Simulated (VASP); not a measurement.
Input of a VASP 6.6.1 run:

File INCAR:

```
SYSTEM = ZrB2
ALGO = Normal ; EDIFF = 1E-8
ENCUT = 520 ; ISIF = 2
ISMEAR = -1 ; LASPH = .TRUE.
LCHARG = .FALSE. ; LEFG = .TRUE.
LREAL = .FALSE. ; LWAVE = .FALSE.
NBANDS = 16 ; NELM = 60
PREC = Accurate ; SIGMA = 0.03
```

The input KPOINTS:

```
k-points
0
G
  13 13 10
  0 0 0
```

The input POSCAR:

```
ZrB2
1.0
    3.1649998255     -0.0158249991     -0.0158249991
   -1.5962047641      2.7488827515     -0.0057923517
   -0.0176000000     -0.0176000000      3.5200000000
Zr B
1 2
Direct
    0.0000000000      0.0000000000      0.0000000000
    0.3333333333      0.6666666667      0.5000000000
    0.6666666667      0.3333333333      0.5000000000
```

Potentials or basis: VASP PAW LDA potentials, release 64 (Zr_sv, B).

Command:

```bash
$ cat potpaw_LDA.64/Zr_sv/POTCAR potpaw_LDA.64/B/POTCAR > POTCAR
$ mpirun -np 1 vasp_std > vasp.out
```

Question: Predict the band gap on the k mesh.

Answer: Zero (bands 9 and 10 overlap by 0.89 eV).

Question: What does it give for the largest force?

Answer: 0.022 eV/Å.

Forces in eV/Å, atoms in the order of the input:
```
Zr   0.000  0.000  0.000
B   -0.022  0.002 -0.001
B    0.022 -0.002  0.001
```

Caveat: the cell differs from its parent crystal (equal xy, yz and zx shear strains of -1 %); the cell stands under tension; without QUAD_EFG the Cq values of the log hold for a quadrupole moment of 1 mb, not for the nuclei.

The VASP run behind this (3 atoms in its input) took 1.9 min of wall time on one MPI rank of Intel Xeon 6975P-C (Granite Rapids). The host was shared with other jobs, which can slow a run.
